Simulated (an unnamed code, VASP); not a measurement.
## Sb in VASP and in the unnamed code

```
Sb
1.0
     2.46195    0.00000    0.00000
     0.00000    2.46195    0.00000
     0.00000    0.00000    2.46195
Sb
1
Direct
  0.00000 0.00000 0.00000
```

Change from the starting cell: volume scaled by 0.52, crystal datasets.

Alike in both runs: task single point; functional PBEsol; k mesh 14 × 14 × 14; occupations fermi-dirac, width 0.05 eV; no spin polarisation.

```csv
,VASP,unnamed code
version,VASP 6.6.1,unnamed code
potentials or method,"VASP PAW PBE potentials, release 64 (Sb), cutoff 500 eV","all-electron PAW with datasets made for the crystal, scalar-relativistic"
```

VASP gave:

| Item | Value |
| --- | --- |
| pressure (GPa) | 189.6 |

**Question.** Which values does the unnamed code return?

**Answer.** Pressure (GPa): 183.6.

VASP's potentials were made for PBE, not for PBEsol. Both programs put the cell under a high pressure, so it lies far from rest at this level. The unnamed code ran all-electron here, and VASP with PAW potentials.

Spin-orbit coupling is off throughout. Noted on VASP's run: the cell as given lies far from equilibrium.

Cost of the runs:

- unnamed code: 11 s of wall time on 1 thread of an Arm Neoverse V1, started by `dft run input.yaml --threads 1 --pin off --max-ram 2048MiB --backend cpu --events-out ev --progress --plain --runs-dir out`.

Each time is that of a single run on a host shared with other jobs, which can slow it. A run may also have computed things that aren't shown. The unnamed code was a development build. These times show the scale of the cost.
